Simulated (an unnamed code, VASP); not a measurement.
**H3W8C3S16: VASP beside the unnamed code**

```
W S C H
1.0
    12.61200    0.00000    0.00000
    -6.30600   10.92231    0.00000
     0.00000    0.00000   18.64000
W S C H
16 32 6 6
Direct
  0.00090 0.00051 0.21818
  0.00085 0.25052 0.21827
  0.00088 0.50051 0.21818
  0.00080 0.75045 0.21824
  0.25088 0.00054 0.21839
  0.25091 0.25050 0.21818
  0.25087 0.50052 0.21817
  0.25087 0.75047 0.21839
  0.50090 0.00054 0.21838
  0.50090 0.25056 0.21823
  0.50086 0.50046 0.21788
  0.50087 0.75047 0.21823
  0.75089 0.00055 0.21818
  0.75089 0.25051 0.21818
  0.75091 0.50051 0.21789
  0.75093 0.75048 0.21788
  0.16749 0.08391 0.30278
  0.16762 0.08378 0.13377
  0.16764 0.33388 0.30270
  0.16748 0.33379 0.13376
  0.16747 0.58370 0.30278
  0.16759 0.58396 0.13377
  0.16736 0.83374 0.30284
  0.16763 0.83388 0.13391
  0.41764 0.08403 0.30286
  0.41750 0.08376 0.13388
  0.41766 0.33413 0.30261
  0.41745 0.33357 0.13358
  0.41765 0.58362 0.30258
  0.41744 0.58396 0.13361
  0.41764 0.83377 0.30285
  0.41749 0.83390 0.13389
  0.66767 0.08392 0.30278
  0.66742 0.08381 0.13377
  0.66774 0.33415 0.30259
  0.66741 0.33360 0.13361
  0.66754 0.58381 0.30181
  0.66755 0.58380 0.13327
  0.66776 0.83373 0.30255
  0.66743 0.83394 0.13363
  0.91752 0.08376 0.30271
  0.91760 0.08391 0.13375
  0.91750 0.33391 0.30273
  0.91757 0.33383 0.13373
  0.91725 0.58363 0.30261
  0.91780 0.58397 0.13359
  0.91727 0.83373 0.30260
  0.91782 0.83395 0.13360
  0.73261 0.71179 0.46872
  0.79536 0.64662 0.46869
  0.73022 0.51871 0.46873
  0.60229 0.45595 0.46869
  0.53952 0.52108 0.46870
  0.60471 0.64900 0.46868
  0.78343 0.81163 0.46793
  0.89521 0.69564 0.46793
  0.77919 0.46784 0.46795
  0.55153 0.35610 0.46792
  0.43968 0.47213 0.46791
  0.55566 0.69980 0.46790
```

Alike in both runs: task single point; functional RPBE; k mesh 1 × 1 × 1; occupations gaussian, width 0.03 eV; no spin polarisation.

|  | VASP | unnamed code |
| --- | --- | --- |
| version | VASP 6.6.1 | unnamed code |
| potentials or method | VASP PAW PBE potentials, release 64 (W_sv, S, C, H) | scalar-relativistic, plane waves, PAW |
| plane-wave cutoff (eV) | 520 | 420 |
| valence electrons in the cell | 446 | 446 |

|  | VASP | unnamed code | unnamed code less VASP |
| --- | --- | --- | --- |
| rms of the force components (eV/Å) | 0.121 | 0.123 | +0.0019 |

VASP's potentials were made for PBE, not for RPBE. The functional is the same, so the differences come from potentials, cutoffs and numerics.

Spin-orbit coupling is off throughout.

How long it took:

|  | VASP | unnamed code |
| --- | --- | --- |
| wall time | not given | 11 s |
| run on | 1 core | 8 threads |
| processor | Intel Xeon 8259CL | Arm Neoverse V2 |
| launch command | `mpirun -np 1 vasp_gam > vasp.out` | `dft run input.yaml --threads 8 --pin off --max-ram 15360MiB --backend cpu --events-out ev --progress --plain --runs-dir out` |

Each time is that of a single run on a shared host, so it is rough. A run may also have computed things that aren't shown. The unnamed code was a development build. These times show the scale of the cost.
